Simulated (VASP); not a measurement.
Write the native input for VASP 6.6.1 that does the following.

```
Task                   : single point
Functional             : PBE
Potentials or basis    : VASP PAW PBE potentials, release 64 (Ga_d, Bi_d, Se)
Cutoff                 : 500 eV
k mesh                 : 2 × 2 × 2
Occupations            : gaussian, width 0.15 eV
Spin                   : no spin polarisation
Dipole correction      : no
Further INCAR settings : ALGO = Normal; EDIFF = 1e-06; NBANDS = 57
```

The structure of GaBiSe3 lies in POSCAR:

```
GaBiSe3
1.0
    3.4755167038      2.0065905045      6.4073587273
   -3.4755167038      2.0065905045      6.4073587273
    0.0000000000     -4.0131810090      6.4073587273
Ga Bi Se
2 2 6
Direct
    0.8354916466      0.8354916466      0.8354916466
    0.1645083534      0.1645083534      0.1645083534
    0.6367087771      0.6367087771      0.6367087771
    0.3632912229      0.3632912229      0.3632912229
    0.9664280441      0.5636725013      0.2050846723
    0.2050846723      0.9664280441      0.5636725013
    0.5636725013      0.2050846723      0.9664280441
    0.0335719559      0.4363274987      0.7949153277
    0.7949153277      0.0335719559      0.4363274987
    0.4363274987      0.7949153277      0.0335719559
```

These files were run (other wordings do the same):

INCAR

```
  PREC = Accurate
  ENCUT = 500
  EDIFF = 1E-6
  ISMEAR = 0
  SIGMA = 0.15
  LREAL = False
  LASPH = True
  NELM = 120
  ALGO = Normal
  ISIF = 2
  LWAVE = False
  LCHARG = False
  GGA = PE
  NBANDS = 57
  GGA_COMPAT = False
```

KPOINTS

```
regular mesh
0
Gamma
  2 2 2
```

Potentials or basis: VASP PAW PBE potentials, release 64 (Ga_d, Bi_d, Se).

Launch:

```bash
$ cat potpaw_PBE.64/Ga_d/POTCAR potpaw_PBE.64/Bi_d/POTCAR potpaw_PBE.64/Se/POTCAR > POTCAR
$ mpirun -np 1 vasp_std > vasp.out
```

It gave:

| Quantity | Value |
| --- | --- |
| Pressure | 0.1 GPa |
| Largest force | 0.049 eV/Å |
| Band gap on the k mesh | 0.81 eV (least direct gap 1.06 eV) |

Caveat: the k points lie up to 0.55 Å⁻¹ apart; spin-orbit coupling is left out, which moves the levels of the heavy elements.

Run time: 110 s on 1 thread of Intel Xeon 8481C (shared host), peak memory 0.44 GiB.
